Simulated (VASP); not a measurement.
# TiTe in VASP: a series of runs

Runs on TiTe. Level: PBE+U. Tasks: single point, relaxation of cell and atoms.

Program: VASP 6.6.1. These are calculated values, not measurements. Logs are shortened: lines on timing, memory, paths and dates and some standing lists are left out, and cuts for length are marked.

## 1. The cell of the first run

The structure is trigonal, space group R-3m (No. 166). Conventional cell: a = 4.355 Å, b = 4.355 Å, c = 10.348 Å, α = 90.00°, β = 90.00°, γ = 120.00°. Ti (site symmetry -3m) has 6 Te at 3.05 Å within 4.0 Å. Within 4.0 Å of Te (site symmetry -3m) lie 6 Ti at 3.05 Å.

## 2. Single point, PBE+U, collinear spin

Input file INCAR:

```
SYSTEM = TiTe
  ALGO = Normal
  EDIFF = 1E-6
  ENCUT = 500
  GGA = PE
  GGA_COMPAT = .FALSE.
  ISIF = 2
  ISMEAR = -1
  ISPIN = 2
  LASPH = .TRUE.
  LCHARG = .TRUE.
  LDAU = .TRUE.
  LDAUJ = 0 0
  LDAUL = 2 -1
  LDAUPRINT = 1
  LDAUTYPE = 2
  LDAUU = 4.42 0
  LELF = .TRUE.
  LMAXMIX = 4
  LORBIT = 11
  LREAL = .FALSE.
  LVHAR = .TRUE.
  LWAVE = .FALSE.
  MAGMOM = 1.7 -1.7 0 0
  NBANDS = 30
  NELM = 200
  PREC = Accurate
  SIGMA = 0.1
```

Input file KPOINTS:

```
k-points
0
G
  5 5 5
  0 0 0
```

Input file POSCAR:

```
TiTe
1.0
    6.0359738514      2.9563405802      2.9563405802
    2.9563405802      6.0359738514      2.9563405802
    2.9563405802      2.9563405802      6.0359738514
Ti Te
2 2
Direct
    0.0000000000      0.0000000000      0.0000000000
    0.5000000000      0.5000000000      0.5000000000
    0.2500000000      0.2500000000      0.2500000000
    0.7500000000      0.7500000000      0.7500000000
```

Potentials or basis: VASP PAW PBE potentials, release 64 (Ti_sv, Te).

On the command line:

```sh
$ cat potpaw_PBE.64/Ti_sv/POTCAR potpaw_PBE.64/Te/POTCAR > POTCAR
$ mpirun -np 1 vasp_std > vasp.out
```

OUTCAR:

```text
SYSTEM = TiTe
   EDIFF = 1E-6
   ENCUT = 500
   GGA = PE
   ISIF = 2
   ISMEAR = -1
   ISPIN = 2
   LASPH = .TRUE.
   LORBIT = 11
   LREAL = .FALSE.
   NELM = 200
   PREC = Accurate

 ion  position               nearest neighbor table
   1  0.000  0.000  0.000-   4 3.05   3 3.05   4 3.05   4 3.05   3 3.05   3 3.05
   2  0.500  0.500  0.500-   3 3.05   4 3.05   3 3.05   3 3.05   4 3.05   4 3.05
   3  0.250  0.250  0.250-   1 3.05   2 3.05   1 3.05   1 3.05   2 3.05   2 3.05
   4  0.750  0.750  0.750-   2 3.05   1 3.05   2 3.05   2 3.05   1 3.05   1 3.05

  LATTYP: Found a trigonal (rhomboedric) cell.
 ALAT       =     7.3425390423
 COS(alpha) =     0.8240839451

  Lattice vectors:

 A1 = (   6.0359738514,   2.9563405802,   2.9563405802)
 A2 = (   2.9563405802,   6.0359738514,   2.9563405802)
 A3 = (   2.9563405802,   2.9563405802,   6.0359738514)

Analysis of symmetry for initial positions (statically):
=====================================================================
 Subroutine PRICEL returns following result:

  LATTYP: Found a trigonal (rhomboedric) cell.
 ALAT       =     4.2685232153
 COS(alpha) =     0.4794736606
[... 12 lines left out ...]
 Subroutine GETGRP returns: Found 12 space group operations
 (whereof 12 operations were pure point group operations)
 out of a pool of 12 trial point group operations.

The static configuration has the point symmetry D_3d.

Analysis of symmetry for dynamics (positions and initial velocities):
=====================================================================
 Subroutine PRICEL returns following result:

  LATTYP: Found a trigonal (rhomboedric) cell.
 ALAT       =     4.2685232153
 COS(alpha) =     0.4794736606
[... 12 lines left out ...]
 Subroutine GETGRP returns: Found 12 space group operations
 (whereof 12 operations were pure point group operations)
 out of a pool of 12 trial point group operations.

The dynamic configuration has the point symmetry D_3d.

Analysis of structural, dynamic, and magnetic symmetry:
=====================================================================
 Subroutine PRICEL returns following result:

  LATTYP: Found a trigonal (rhomboedric) cell.
 ALAT       =     4.2685232153
 COS(alpha) =     0.4794736606
[... 12 lines left out ...]
 Subroutine GETGRP returns: Found 12 space group operations
 (whereof 12 operations were pure point group operations)
 out of a pool of 12 trial point group operations.

The overall configuration has the point symmetry D_3d.

 Subroutine INISYM returns: Found 12 space group operations
 (whereof 12 operations are pure point group operations),
 and found     2 'primitive' translations

----------------------------------------------------------------------------------------

                                     Primitive cell

  volume of cell :      56.6614

  direct lattice vectors                    reciprocal lattice vectors
     3.017986926  3.017986926 -0.061646345     0.164032281  0.164032281 -0.160681706
    -0.061646345  3.017986926  3.017986926    -0.160681706  0.164032281  0.164032281
     3.017986926 -0.061646345  3.017986926     0.164032281 -0.160681706  0.164032281

  length of vectors
     4.268523215  4.268523215  4.268523215     0.282191051  0.282191051  0.282191051

  position of ions in fractional coordinates (direct lattice)
     0.000000000  0.000000000  0.000000000
     0.500000000  0.500000000  0.500000000

  ion indices of the primitive-cell ions
   primitive index   ion index
                 1           1
                 2           3

----------------------------------------------------------------------------------------

 KPOINTS: k-points

Automatic generation of k-mesh.
 Grid dimensions read from file:
 generate k-points for:    5    5    5

 Generating k-lattice:

  Cartesian coordinates                     Fractional coordinates (reciprocal lattice)
     0.048874627 -0.016068171 -0.016068171     0.200000000  0.000000000  0.000000000
    -0.016068171  0.048874627 -0.016068171     0.000000000  0.200000000  0.000000000
    -0.016068171 -0.016068171  0.048874627     0.000000000  0.000000000  0.200000000

  Length of vectors
     0.053898992  0.053898992  0.053898992

  Shift w.r.t. Gamma in fractional coordinates (k-lattice)
[... 81 lines left out ...]
 spin polarized calculation
  energy-cutoff  :      500.00
  volume of cell :      113.32
 maximum number of plane-waves:      2891
 NGX is ok and might be reduce to    54
   NGX = 27   NGY = 27   NGZ = 27

 number of electron      36.0000004 magnetization      -0.0000000

atom =   1  type =  1  l = 2

 onsite density matrix

spin component  1

  0.5325 -0.2573 -0.1279 -0.2573 -0.0000
 -0.2573  0.5325  0.0640 -0.2573 -0.1108
 -0.1279  0.0640  0.1057  0.0640 -0.0000
 -0.2573 -0.2573  0.0640  0.5325  0.1108
 -0.0000 -0.1108 -0.0000  0.1108  0.1057

spin component  2

  0.0092  0.0006  0.0017  0.0006 -0.0000
  0.0006  0.0092 -0.0008  0.0006  0.0015
  0.0017 -0.0008  0.0525 -0.0008  0.0000
  0.0006  0.0006 -0.0008  0.0092 -0.0015
 -0.0000  0.0015  0.0000 -0.0015  0.0525

 occupancies and eigenvectors

  o =  0.0085  v =  0.0000  0.0000  0.0000  0.0000  0.0000  0.0126  0.7000 -0.0007 -0.7125 -0.0466      0.0000  0.0000  0.0000  0.0000  0.0000  0.0000  0.0000  0.0000  0.0000  0.0000
  o =  0.0085  v =  0.0000  0.0000  0.0000  0.0000  0.0000  0.8155 -0.4186 -0.0466 -0.3969  0.0007      0.0000  0.0000  0.0000  0.0000  0.0000  0.0000  0.0000  0.0000  0.0000  0.0000
  o =  0.0105  v =  0.0000  0.0000  0.0000  0.0000  0.0000 -0.5774 -0.5774 -0.0000 -0.5774  0.0000      0.0000  0.0000  0.0000  0.0000  0.0000  0.0000  0.0000  0.0000  0.0000  0.0000
  o =  0.0179  v =  0.5774  0.5774 -0.0000  0.5774 -0.0000  0.0000  0.0000  0.0000  0.0000  0.0000      0.0000  0.0000  0.0000  0.0000  0.0000  0.0000  0.0000  0.0000  0.0000  0.0000
  o =  0.0526  v =  0.0000  0.0000  0.0000  0.0000  0.0000  0.0381 -0.0190  0.9989 -0.0190 -0.0000      0.0000  0.0000  0.0000  0.0000  0.0000  0.0000  0.0000  0.0000  0.0000  0.0000
  o =  0.0526  v =  0.0000  0.0000  0.0000  0.0000  0.0000  0.0000  0.0330  0.0000 -0.0330  0.9989      0.0000  0.0000  0.0000  0.0000  0.0000  0.0000  0.0000  0.0000  0.0000  0.0000
  o =  0.0715  v =  0.1738 -0.0793  0.9758 -0.0945  0.0495  0.0000  0.0000  0.0000  0.0000  0.0000      0.0000  0.0000  0.0000  0.0000  0.0000  0.0000  0.0000  0.0000  0.0000  0.0000
  o =  0.0715  v = -0.0088  0.1549 -0.0495 -0.1461  0.9758  0.0000  0.0000  0.0000  0.0000  0.0000      0.0000  0.0000  0.0000  0.0000  0.0000  0.0000  0.0000  0.0000  0.0000  0.0000
  o =  0.8239  v = -0.6876 -0.0065  0.1837  0.6941  0.1081  0.0000  0.0000  0.0000  0.0000  0.0000      0.0000  0.0000  0.0000  0.0000  0.0000  0.0000  0.0000  0.0000  0.0000  0.0000
  o =  0.8239  v =  0.4045 -0.7977 -0.1081  0.3933  0.1837  0.0000  0.0000  0.0000  0.0000  0.0000      0.0000  0.0000  0.0000  0.0000  0.0000  0.0000  0.0000  0.0000  0.0000  0.0000

atom =   2  type =  1  l = 2

 onsite density matrix

spin component  1

  0.0092  0.0006  0.0017  0.0006 -0.0000
  0.0006  0.0092 -0.0008  0.0006  0.0015
  0.0017 -0.0008  0.0525 -0.0008  0.0000
  0.0006  0.0006 -0.0008  0.0092 -0.0015
 -0.0000  0.0015  0.0000 -0.0015  0.0525

spin component  2

  0.5325 -0.2573 -0.1279 -0.2573  0.0000
 -0.2573  0.5325  0.0640 -0.2573 -0.1108
 -0.1279  0.0640  0.1057  0.0640 -0.0000
 -0.2573 -0.2573  0.0640  0.5325  0.1108
  0.0000 -0.1108 -0.0000  0.1108  0.1057

 occupancies and eigenvectors

  o =  0.0085  v =  0.7977 -0.5460 -0.0456 -0.2518  0.0097  0.0000  0.0000  0.0000  0.0000  0.0000      0.0000  0.0000  0.0000  0.0000  0.0000  0.0000  0.0000  0.0000  0.0000  0.0000
  o =  0.0085  v =  0.1698  0.6059 -0.0097 -0.7758 -0.0456  0.0000  0.0000  0.0000  0.0000  0.0000      0.0000  0.0000  0.0000  0.0000  0.0000  0.0000  0.0000  0.0000  0.0000  0.0000
  o =  0.0105  v = -0.5774 -0.5774 -0.0000 -0.5774  0.0000  0.0000  0.0000  0.0000  0.0000  0.0000      0.0000  0.0000  0.0000  0.0000  0.0000  0.0000  0.0000  0.0000  0.0000  0.0000
  o =  0.0179  v =  0.0000  0.0000  0.0000  0.0000  0.0000 -0.5774 -0.5774 -0.0000 -0.5774 -0.0000      0.0000  0.0000  0.0000  0.0000  0.0000  0.0000  0.0000  0.0000  0.0000  0.0000
  o =  0.0526  v =  0.0381 -0.0190  0.9989 -0.0190  0.0000  0.0000  0.0000  0.0000  0.0000  0.0000      0.0000  0.0000  0.0000  0.0000  0.0000  0.0000  0.0000  0.0000  0.0000  0.0000
  o =  0.0526  v =  0.0000  0.0330 -0.0000 -0.0330  0.9989  0.0000  0.0000  0.0000  0.0000  0.0000      0.0000  0.0000  0.0000  0.0000  0.0000  0.0000  0.0000  0.0000  0.0000  0.0000
  o =  0.0715  v =  0.0000  0.0000  0.0000  0.0000  0.0000  0.1740 -0.0861  0.9770 -0.0879  0.0059      0.0000  0.0000  0.0000  0.0000  0.0000  0.0000  0.0000  0.0000  0.0000  0.0000
  o =  0.0715  v =  0.0000  0.0000  0.0000  0.0000  0.0000 -0.0011  0.1512 -0.0059 -0.1502  0.9770      0.0000  0.0000  0.0000  0.0000  0.0000  0.0000  0.0000  0.0000  0.0000  0.0000
  o =  0.8239  v =  0.0000  0.0000  0.0000  0.0000  0.0000  0.7905 -0.3028 -0.2112 -0.4878 -0.0285      0.0000  0.0000  0.0000  0.0000  0.0000  0.0000  0.0000  0.0000  0.0000  0.0000
  o =  0.8239  v =  0.0000  0.0000  0.0000  0.0000  0.0000 -0.1068  0.7380  0.0285 -0.6312 -0.2112      0.0000  0.0000  0.0000  0.0000  0.0000  0.0000  0.0000  0.0000  0.0000  0.0000

 number of electron      36.0000004 magnetization       0.0000000

 Free energy of the ion-electron system (eV)
  ---------------------------------------------------
  ext. energy  EPLUGINS =         0.00000000
  ---------------------------------------------------
  free energy    TOTEN  =       -19.57270036 eV

  energy without entropy =      -19.57267109  energy(sigma->0) =      -19.57268572

 E-fermi :   6.5796     XC(G=0):  -9.4473

 val. band max:        5.5558508742   @ k =   0.0000   0.0000   0.0000
 cond. band min:       7.5985801143   @ k =   0.4000   0.4000  -0.0000
 fundamental gap:      2.0427292401
 Fermi energy:         6.5796129647

 spin component 1

 k-point     1 :       0.0000    0.0000    0.0000
  band No.  band energies     occupation
      1     -51.5597      1.00000
      2     -49.9607      1.00000
      3     -27.9778      1.00000
      4     -27.7937      1.00000
      5     -27.7936      1.00000
      6     -26.6102      1.00000
[... 616 lines left out ...]
     29      12.0029      0.00000
     30      12.1923      0.00000
 Fermi energy:         6.5796129647

 spin component 2

 k-point     1 :       0.0000    0.0000    0.0000
  band No.  band energies     occupation
      1     -51.5597      1.00000
      2     -49.9607      1.00000
      3     -27.9778      1.00000
      4     -27.7937      1.00000
      5     -27.7936      1.00000
      6     -26.6102      1.00000
[... 616 lines left out ...]
     29      12.0029      0.00000
     30      12.1923      0.00000

------------------------ aborting loop because EDIFF is reached ----------------------------------------

  FORCE on cell =-STRESS in cart. coord.  units (eV):
  Direction    XX          YY          ZZ          XY          YZ          ZX
  --------------------------------------------------------------------------------------
  -------------------------------------------------------------------------------------
  Total       -0.8646040     -0.8646040     -0.8646040      0.0019838      0.0019838      0.0019838
  in kB      -12.2239282    -12.2239282    -12.2239282      0.0280467      0.0280467      0.0280467
  external PRESSURE =     -12.2239282 kB  Pullay stress =       0.0000000 kB

 VOLUME and BASIS-vectors are now :
 -----------------------------------------------------------------------------
  energy-cutoff  :      500.00
  volume of cell :      113.32
      direct lattice vectors                 reciprocal lattice vectors
     6.035973851  2.956340580  2.956340580     0.244373134 -0.080340853 -0.080340853
     2.956340580  6.035973851  2.956340580    -0.080340853  0.244373134 -0.080340853
     2.956340580  2.956340580  6.035973851    -0.080340853 -0.080340853  0.244373134

 POSITION                                       TOTAL-FORCE (eV/Angst)
 -----------------------------------------------------------------------------------
      0.00000      0.00000      0.00000        -0.000000     -0.000000     -0.000000
      5.97433      5.97433      5.97433         0.000000     -0.000000     -0.000000
      2.98716      2.98716      2.98716        -0.000000      0.000000      0.000000
      8.96149      8.96149      8.96149         0.000000      0.000000     -0.000000
 -----------------------------------------------------------------------------------
    total drift:                                0.000000     -0.000000      0.000000

  FREE ENERGIE OF THE ION-ELECTRON SYSTEM (eV)
  ---------------------------------------------------
  free  energy   TOTEN  =       -19.5727003602 eV

  energy  without entropy=      -19.5726710893  energy(sigma->0) =      -19.57268572

 total charge

# of ion       s       p       d       tot
------------------------------------------
    1        2.112   6.024   1.927  10.063
    2        2.112   6.024   1.927  10.063
    3        1.335   2.133   0.015   3.483
    4        1.335   2.133   0.015   3.483
--------------------------------------------------
tot          6.893  16.314   3.884  27.091

 magnetization (x)

# of ion       s       p       d       tot
------------------------------------------
    1        0.016   0.013   1.666   1.696
    2       -0.016  -0.013  -1.666  -1.696
    3        0.000   0.000   0.000   0.000
    4        0.000   0.000   0.000   0.000
--------------------------------------------------
tot          0.000   0.000   0.000   0.000
```

Wall time 11 min (1 thread of Oxide Virtual Turin-like, shared host); peak memory 0.53 GiB.

What came out:

```
Free energy                                           : -19.5727 eV
Pressure                                              : -1.2 GPa
Band gap on the k mesh                                : 2.04 eV
Net moment                                            : 0.00 μB per cell
Site moments                                          : Ti +1.70, -1.70; Te +0.00 μB
Valence electrons inside the program's atomic spheres : Ti 10.06; Te 3.48
```

Eigenvalues of the final occupation matrices:
```tsv
site	spin	trace	eigenvalues
site 1 d	1	1.81	0.02 0.07 0.07 0.82 0.82
site 1 d	2	0.13	0.01 0.01 0.01 0.05 0.05
site 2 d	1	0.13	0.01 0.01 0.01 0.05 0.05
site 2 d	2	1.81	0.02 0.07 0.07 0.82 0.82
```

Caveat: spin-orbit coupling is left out, which moves the levels of the heavy elements; the U is typed as a test and isn't derived for this compound.

## 3. Relaxation of cell and atoms, PBE+U, collinear spin

This run uses another cell than the first one, of 25.59 Å³/atom.

Input file INCAR:

```
SYSTEM = TiTe
  ALGO = Normal
  EDIFF = 1E-7
  EDIFFG = -0.01
  ENCUT = 500
  GGA = PE
  GGA_COMPAT = .False.
  IBRION = 2
  ISIF = 3
  ISMEAR = -1
  ISPIN = 2
  LASPH = .True.
  LCHARG = .False.
  LDAU = .True.
  LDAUJ = 0 0
  LDAUL = 2 -1
  LDAUPRINT = 1
  LDAUTYPE = 2
  LDAUU = 4.42 0
  LMAXMIX = 4
  LORBIT = 11
  LREAL = .False.
  LWAVE = .False.
  MAGMOM = 1.7 -1.7 0 0
  NELM = 200
  NELMIN = 4
  NSW = 60
  PREC = Accurate
  SIGMA = 0.1
```

Input file KPOINTS:

```
k-points
0
Gamma
  5 5 5
  0 0 0
```

Input file POSCAR:

```
TiTe
1.0
    5.8937735600      2.9468867800      2.9468867800
    2.9468867800      5.8937735600      2.9468867800
    2.9468867800      2.9468867800      5.8937735600
Ti Te
2 2
Direct
    0.0000000000      0.0000000000      0.0000000000
    0.5000000000      0.5000000000      0.5000000000
    0.2500000000      0.2500000000      0.2500000000
    0.7500000000      0.7500000000      0.7500000000
```

Potentials or basis: VASP PAW PBE potentials, release 64 (Ti_sv, Te).

On the command line:

```sh
$ cat potpaw_PBE.64/Ti_sv/POTCAR potpaw_PBE.64/Te/POTCAR > POTCAR
$ mpirun -np 1 vasp_std > vasp.out
```

Run time: 44 min. Hardware: 1 thread of Oxide Virtual Turin-like, shared host; peak memory 0.52 GiB.

The run converged. Its results:

```yaml
Free_energy: -19.5823 eV
Relaxed_volume: 27.52 Å³/atom
Relaxed_cell: a = 7.263 Å, b = 7.263 Å, c = 7.263 Å, α = 34.57°, β = 34.57°, γ = 34.57°
Space_group_after_relaxing_to_0.1_Å: R-3m (No. 166)
Energy_gained_by_relaxing: 26.3 meV/atom
Ionic_steps: 9
Pressure_after_relaxing: 0.0 GPa
Band_gap_on_the_k_mesh: 2.01 eV
Net_moment: 0.00 μB per cell
Site_moments: Ti +1.69, -1.69; Te +0.00 μB
Valence_electrons_inside_the_program's_atomic_spheres: Ti 10.08; Te 3.50
```

Step by step:
```tsv
step	energy change (eV)	largest force (eV/Å)	pressure (GPa)	volume (Å³)
1	0.0000	0.0000	4.10	102.36
2	-0.0956	0.0000	-0.84	112.36
3	-0.1003	0.0000	-0.06	110.44
4	-0.1003	0.0000	-0.13	110.60
5	-0.1029	0.0000	-0.11	110.52
6	-0.1044	0.0000	-0.09	110.44
7	-0.1047	0.0000	-0.05	110.26
8	-0.1050	0.0000	-0.07	110.34
9	-0.1050	0.0000	0.04	110.08
```

Final structure:
```
Ti Te
1.0
     5.97372    2.92166    2.92166
     2.92166    5.97372    2.92166
     2.92166    2.92166    5.97372
Ti Te
2 2
Direct
  0.00000 0.00000 0.00000
  0.50000 0.50000 0.50000
  0.25000 0.25000 0.25000
  0.75000 0.75000 0.75000
```

Levels at points of the mesh, in eV from the valence-band top:
Spin up:
```csv
k point,band 14,band 15,band 16,band 17,band 18,band 19,band 20,band 21,band 22
"(0.00, 0.00, 0.00)",-0.91,-0.91,-0.25,-0.25,0.00,2.14,2.47,2.47,3.01
```
Spin down:
| k point | band 16 | band 17 | band 18 | band 19 | band 20 | band 21 |
| --- | --- | --- | --- | --- | --- | --- |
| (0.00, 0.00, 0.00) | -0.25 | -0.25 | 0.00 | 2.14 | 2.47 | 2.47 |

Eigenvalues of the final occupation matrices:
```
    site  spin  trace               eigenvalues
site 1 d     1   1.81  0.02 0.08 0.08 0.82 0.82
site 1 d     2   0.14  0.01 0.01 0.01 0.06 0.06
site 2 d     1   0.14  0.01 0.01 0.01 0.06 0.06
site 2 d     2   1.81  0.02 0.08 0.08 0.82 0.82
```

Caveat: spin-orbit coupling is left out, which moves the levels of the heavy elements; an odd mesh through Γ misses points on the zone boundary, where band edges can lie; the U is typed as a test and isn't derived for this compound.
